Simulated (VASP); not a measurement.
# Sb in VASP: single point with PBEsol+D3(BJ)

Aim: the single point of Sb with PBEsol+D3(BJ).

Program: VASP 6.6.1. These are calculated values, not measurements. Logs are shortened: lines on timing, memory, paths and dates and some standing lists are left out, and cuts for length are marked.

### 1 The cell of the first run

The cell holds a sheet with vacuum, 2 atoms: a = 4.080 Å, b = 4.080 Å, c = 15.650 Å, α = 90.00°, β = 90.00°, γ = 120.00°.

### 2 Single point, PBEsol+D3(BJ)

The input, INCAR:

```
PREC     = Accurate       # precision mode
ENCUT    = 400            # plane-wave cutoff, eV
EDIFF    = 1E-6           # SCF threshold, eV
ISMEAR   = 0              # smearing method
SIGMA    = 0.03           # smearing width, eV
LREAL    = F              # projectors in reciprocal space
LASPH    = T              # aspherical terms in the spheres
NELM     = 120            # most SCF steps
ALGO     = Normal         # electronic algorithm
ISIF     = 2              # what is computed and relaxed
LWAVE    = F              # write WAVECAR
LCHARG   = T              # write CHGCAR
LDIPOL   = T            
IDIPOL   = 3            
DIPOL    = 0.5 0.5 0.500
GGA      = PS             # functional
IVDW     = 12             # dispersion correction
LELF     = T              # ELF
LVHAR    = T            
LVACPOTAV= T            
NBANDS   = 12             # bands
GGA_COMPAT= F            
NELMDL   = -8
```

The input, KPOINTS:

```
Automatic mesh
0
Gamma
  12 12 1
```

The input, POSCAR:

```
Sb
1.0
    4.0800000000      0.0000000000      0.0000000000
   -2.0400000000      3.5333836474      0.0000000000
    0.0000000000      0.0000000000     15.6500000000
Sb
2
Direct
    0.3333330000      0.6666670000      0.4472843450
    0.6666670000      0.3333330000      0.5527156550
```

Potentials or basis: VASP PAW PBE potentials, release 64 (Sb).

Run with:

```bash
> cat potpaw_PBE.64/Sb/POTCAR > POTCAR
> mpirun -np 1 vasp_std > vasp.out
```

OUTCAR:

```text
PREC = Accurate
   ENCUT = 400
   EDIFF = 1E-6
   ISMEAR = 0
   LREAL = F
   LASPH = T
   NELM = 120
   ISIF = 2
   GGA = PS
   IVDW = 12
   NELMDL = -8
 IVDW          = 12

 ion  position               nearest neighbor table
   1  0.333  0.667  0.447-   2 2.88   2 2.88   2 2.88
   2  0.667  0.333  0.553-   1 2.88   1 2.88   1 2.88

  LATTYP: Found a hexagonal cell.
 ALAT       =     4.0800000000
 C/A-ratio  =     3.8357843137

  Lattice vectors:

 A1 = (   4.0800000000,   0.0000000000,   0.0000000000)
 A2 = (  -2.0400000000,   3.5333836474,   0.0000000000)
 A3 = (   0.0000000000,   0.0000000000,  15.6500000000)

Analysis of symmetry for initial positions (statically):
=====================================================================
 Subroutine PRICEL returns:
 Original cell was already a primitive cell.

 Routine SETGRP: Setting up the symmetry group for a
 hexagonal supercell.

 Subroutine GETGRP returns: Found 12 space group operations
 (whereof 12 operations were pure point group operations)
 out of a pool of 24 trial point group operations.

The static configuration has the point symmetry D_3d.

Analysis of symmetry for dynamics (positions and initial velocities):
=====================================================================
 Subroutine PRICEL returns:
 Original cell was already a primitive cell.

 Routine SETGRP: Setting up the symmetry group for a
 hexagonal supercell.

 Subroutine GETGRP returns: Found 12 space group operations
 (whereof 12 operations were pure point group operations)
 out of a pool of 24 trial point group operations.

The dynamic configuration has the point symmetry D_3d.

 Subroutine INISYM returns: Found 12 space group operations
 (whereof 12 operations are pure point group operations),
 and found     1 'primitive' translations

----------------------------------------------------------------------------------------

                                     Primitive cell

  volume of cell :     225.6136

  direct lattice vectors                    reciprocal lattice vectors
     4.080000000  0.000000000  0.000000000     0.245098039  0.141507419  0.000000000
    -2.040000000  3.533383647  0.000000000     0.000000000  0.283014838  0.000000000
     0.000000000  0.000000000 15.650000000     0.000000000  0.000000000  0.063897764

  length of vectors
     4.080000000  4.080000000 15.650000000     0.283014838  0.283014838  0.063897764

  position of ions in fractional coordinates (direct lattice)
     0.333333000  0.666667000  0.447284345
     0.666667000  0.333333000  0.552715655

  ion indices of the primitive-cell ions
   primitive index   ion index
                 1           1
                 2           2

----------------------------------------------------------------------------------------

 KPOINTS: Automatic mesh

Automatic generation of k-mesh.
 Grid dimensions read from file:
 generate k-points for:   12   12    1

 Generating k-lattice:

  Cartesian coordinates                     Fractional coordinates (reciprocal lattice)
     0.020424837  0.011792285  0.000000000     0.083333333 -0.000000000  0.000000000
     0.000000000  0.023584570  0.000000000     0.000000000  0.083333333  0.000000000
     0.000000000  0.000000000  0.063897764     0.000000000  0.000000000  1.000000000

  Length of vectors
     0.023584570  0.023584570  0.063897764

  Shift w.r.t. Gamma in fractional coordinates (k-lattice)
     0.000000000  0.000000000  0.000000000

 Subroutine IBZKPT returns following result:
 ===========================================

 Found     19 irreducible k-points:

 Following reciprocal coordinates:
            Coordinates               Weight
  0.000000  0.000000  0.000000      1.000000
  0.083333  0.000000  0.000000      6.000000
  0.166667  0.000000  0.000000      6.000000
  0.250000  0.000000  0.000000      6.000000
  0.333333  0.000000  0.000000      6.000000
  0.416667  0.000000  0.000000      6.000000
[... 11 lines left out ...]
  0.333333  0.250000  0.000000     12.000000
  0.333333  0.333333  0.000000      2.000000
   k-points           NKPTS =     19   k-points in BZ     NKDIM =     19   number of bands    NBANDS=     12
   number of dos      NEDOS =    301   number of ions     NIONS =      2
   total plane-waves  NPLWV =  84672
   dimension x,y,z NGX =    28 NGY =   28 NGZ =  108
   dimension x,y,z NGXF=    56 NGYF=   56 NGZF=  216
   ions per type =               2
   NGX,Y,Z   is equivalent  to a cutoff of  11.41, 11.41, 11.47 a.u.
   NGXF,Y,Z  is equivalent  to a cutoff of  22.82, 22.82, 22.95 a.u.
 SYSTEM =  unknown system
   PREC   = accura    normal or accurate (medium, high low for compatibility)
   ISTART =      0    job   : 0-new  1-cont  2-samecut
   ICHARG =      2    charge: 1-file 2-atom 10-const
   ISPIN  =      1    spin polarized calculation?
   LNONCOLLINEAR =      F non collinear calculations
   LSORBIT =      F    spin-orbit coupling
   LASPH  =      T    aspherical Exc in radial PAW
   ENCUT  =  400.0 eV  29.40 Ry    5.42 a.u.   6.65  6.65 25.52*2*pi/ulx,y,z
   NELM   =    120;   NELMIN=  2; NELMDL= -8     # of ELM steps
   EDIFF  = 0.1E-05   stopping-criterion for ELM
   LREAL  =      F    real-space projection
   EDIFFG = 0.1E-04   stopping-criterion for IOM
   NSW    =      0    number of steps for IOM
   IBRION =     -1    ionic relax: 0-MD 1-quasi-New 2-CG
   NFREE  =      0    steps in history (QN), initial steepest desc. (CG)
   ISIF   =      2    stress and relaxation
   ISYM   =      2    0-nonsym 1-usesym 2-fastsym
   POTIM  = 0.5000    time-step for ionic-motion
   TEBEG  =    0.0;   TEEND  =   0.0 temperature during run
   PSTRESS=    0.0 pullay stress
   NELECT =      10.0000    total number of electrons
   NUPDOWN=      -1.0000    fix difference up-down
   EMIN   =  10.00;   EMAX   =-10.00  energy-range for DOS
   EFERMI =   0.00;   METHOD = LEGACY
   ISMEAR =     0;   SIGMA  =   0.03  broadening in eV -4-tet -1-fermi 0-gaus
   EFERMI_NEDOS =   21; number of points for ismear=-14 and -15
   IALGO  =     38    algorithm
   IMIX   =      4    mixing-type and parameters
     AMIX     =   0.40;   BMIX     =  1.00
     AMIX_MAG =   1.60;   BMIX_MAG =  1.00
  volume/ion in A,a.u.               =     112.81       761.26
  Fermi-wavevector in a.u.,A,eV,Ry     =   0.579366  1.094843  4.567000  0.335665
  Thomas-Fermi vector in A             =   1.623044
   LORBIT       =      0    0 simple, 1 ext, 2 COOP (PROOUT), +10 PAW based schemes
   GGA     = PS    functional components
   LHFCALC =     F    Hartree Fock is set to
   AEXX    =    0.0000 exact exchange contribution
   IVDW    =    12    specifies the selected vdW correction
   LEPSILON=     F    determine dielectric tensor
   LRPA    =     F    only Hartree local field effects (RPA)
 non-spin polarized calculation
 Gauss-broadening in eV      SIGMA  =   0.03
  energy-cutoff  :      400.00
  volume of cell :      225.61
 maximum number of plane-waves:      4137
 NGX is ok and might be reduce to    28

 dipolmoment           0.000000      0.000000     -0.000000 electrons x Angstroem

 number of electron      10.0000001 magnetization

 dipolmoment           0.000000      0.000000      0.000000 electrons x Angstroem

 Free energy of the ion-electron system (eV)
  ---------------------------------------------------
  ext. energy  EPLUGINS =         0.00000000
  ---------------------------------------------------
  free energy    TOTEN  =        -8.73026502 eV

  energy without entropy =       -8.73026502  energy(sigma->0) =       -8.73026502

 E-fermi :  -1.6008     XC(G=0):  -3.4582

 val. band max:       -1.7770610039   @ k =   0.0000   0.0000   0.0000
 cond. band min:      -0.6067596807   @ k =   0.3333   0.0000   0.0000
 fundamental gap:      1.1703013231
 Fermi energy:        -1.6007636689

 k-point     1 :       0.0000    0.0000    0.0000
  band No.  band energies     occupation
      1     -13.2466      2.00000
      2      -8.2040      2.00000
      3      -2.5033      2.00000
      4      -1.7771      2.00000
      5      -1.7771      2.00000
      6      -0.2015      0.00000
      7       1.0047      0.00000
      8       1.0048      0.00000
      9       2.6480      0.00000
     10       2.6967      0.00000
     11       4.2191      0.00000
     12       5.0994      0.00000

 k-point     2 :       0.0833    0.0000    0.0000
  band No.  band energies     occupation
      1     -13.1709      2.00000
      2      -8.1963      2.00000
      3      -2.5363      2.00000
      4      -2.4669      2.00000
      5      -1.9549      2.00000
      6       0.2983      0.00000
      7       0.9141      0.00000
      8       1.1736      0.00000
      9       2.7499      0.00000
     10       2.7835      0.00000
     11       4.2841      0.00000
     12       5.1796      0.00000

 k-point     3 :       0.1667    0.0000    0.0000
  band No.  band energies     occupation
      1     -12.9460      2.00000
      2      -8.2078      2.00000
      3      -3.6505      2.00000
      4      -2.3911      2.00000
      5      -2.3474      2.00000
      6      -0.0568      0.00000
      7       1.4953      0.00000
      8       1.5267      0.00000
      9       2.9510      0.00000
     10       3.0721      0.00000
     11       4.2552      0.00000
     12       5.0023      0.00000
[... 211 lines left out ...]
 k-point    18 :       0.3333    0.2500    0.0000
  band No.  band energies     occupation
      1     -10.8687      2.00000
      2      -9.8789      2.00000
      3      -5.2736      2.00000
      4      -4.0389      2.00000
      5      -3.3232      2.00000
      6      -0.2210      0.00000
      7       1.3548      0.00000
      8       1.8637      0.00000
      9       4.4504      0.00000
     10       5.0175      0.00000
     11       5.4207      0.00000
     12       5.7244      0.00000

 k-point    19 :       0.3333    0.3333    0.0000
  band No.  band energies     occupation
      1     -10.3614      2.00000
      2     -10.3614      2.00000
      3      -5.4505      2.00000
      4      -3.6723      2.00000
      5      -3.6722      2.00000
      6      -0.4299      0.00000
      7       1.7402      0.00000
      8       1.7402      0.00000
      9       4.7936      0.00000
     10       5.5449      0.00000
     11       5.5449      0.00000
     12       5.9531      0.00000

------------------------ aborting loop because EDIFF is reached ----------------------------------------

 Edisp (eV)   -0.39048

 E8    (eV) :    -0.2764

  FORCE on cell =-STRESS in cart. coord.  units (eV):
  Direction    XX          YY          ZZ          XY          YZ          ZX
  --------------------------------------------------------------------------------------
  -------------------------------------------------------------------------------------
  Total      -0.85471    -0.85471    -0.31250     0.00000     0.00000    -0.00000
  in kB      -6.06968    -6.06968    -2.21917     0.00000     0.00000    -0.00000
  external pressure =       -4.79 kB  Pullay stress =        0.00 kB

 VOLUME and BASIS-vectors are now :
 -----------------------------------------------------------------------------
  energy-cutoff  :      400.00
  volume of cell :      225.61
      direct lattice vectors                 reciprocal lattice vectors
     4.080000000  0.000000000  0.000000000     0.245098039  0.141507419  0.000000000
    -2.040000000  3.533383647  0.000000000     0.000000000  0.283014838  0.000000000
     0.000000000  0.000000000 15.650000000     0.000000000  0.000000000  0.063897764

 POSITION                                       TOTAL-FORCE (eV/Angst)
 -----------------------------------------------------------------------------------
     -0.00000      2.35559      7.00000         0.000000     -0.000000      0.179470
      2.04000      1.17779      8.65000        -0.000000      0.000000     -0.179470
 -----------------------------------------------------------------------------------
    total drift:                                0.000000     -0.000000      0.000000

  FREE ENERGIE OF THE ION-ELECTRON SYSTEM (eV)
  ---------------------------------------------------
  free  energy   TOTEN  =        -9.1207427031 eV

  energy  without entropy=       -9.1207427031  energy(sigma->0) =       -9.12074270

 vacuum level on the upper side and lower side of the slab         3.035         3.035
```

Run time: 50 s. Hardware: 1 thread of Intel Xeon 8481C, shared host; peak memory 0.28 GiB.

What came out:

```
Free energy                : -9.1207 eV
Largest force              : 0.179 eV/Å
Band gap on the k mesh     : 1.17 eV (least direct gap 1.58 eV)
Dispersion energy per atom : -0.195 eV
```

Forces in eV/Å, atoms in the order of the input:
```
Sb   0.000  0.000  0.179
Sb   0.000  0.000 -0.179
```

Levels at points of the mesh, in eV from the valence-band top:
```
           k point  band 1  band 2  band 3  band 4  band 5  band 6  band 7  band 8  band 9  band 10
(0.00, 0.00, 0.00)  -11.47   -6.43   -0.73    0.00    0.00    1.58    2.78    2.78    4.43     4.47
(0.50, 0.00, 0.00)   -9.49   -7.89   -3.08   -1.61   -1.58    1.54    2.33    3.52    4.98     6.84
```

Caveat: the PAW data sets were made with another functional, which shifts forces and pressure a little; spin-orbit coupling is left out, which moves the levels of the heavy elements.
